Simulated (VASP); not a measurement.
A run of VASP 6.6.1 is set up as follows.

File INCAR:

```
SYSTEM = SrTiO3
ALGO = Normal
EDIFF = 1E-6
ENCUT = 600
GGA = PE
GGA_COMPAT = .FALSE.
ISIF = 2
ISMEAR = 0
LASPH = .TRUE.
LCHARG = .FALSE.
LREAL = .FALSE.
LWAVE = .FALSE.
NBANDS = 28
NELM = 120
PREC = Accurate
SIGMA = 0.01
```

The input KPOINTS:

```
k-points
0
G
  6 6 6
  0 0 0
```

Contents of POSCAR:

```
SrTiO3
1.0
    3.8966704319      0.0000000000      0.0000000000
    0.0000000000      3.8966704319      0.0000000000
    0.0000000000      0.0000000000      3.8966704319
Sr Ti O
1 1 3
Direct
    0.0000000000      0.0000000000      0.0000000000
    0.5000000000      0.5000000000      0.5000000000
    0.5000000000      0.0000000000      0.5000000000
    0.5000000000      0.5000000000      0.0000000000
    0.0000000000      0.5000000000      0.5000000000
```

Potentials or basis: VASP PAW PBE potentials, release 64 (Sr_sv, Ti_sv, O).

Launch:

```bash
$ cat potpaw_PBE.64/Sr_sv/POTCAR potpaw_PBE.64/Ti_sv/POTCAR potpaw_PBE.64/O/POTCAR > POTCAR
$ mpirun -np 1 vasp_std > vasp.out
```

(1) Predict the band gap on the k mesh.

(2) What does it give for the pressure?

Answers

(1) 1.87 eV (least direct gap 2.22 eV).

(2) 6.0 GPa.

Caveat: the cell stands under pressure.

Timing: the PBE single point behind this (5 atoms in its input) needed 24 s on one MPI rank of Intel Xeon 8481C. The host was shared with other jobs.
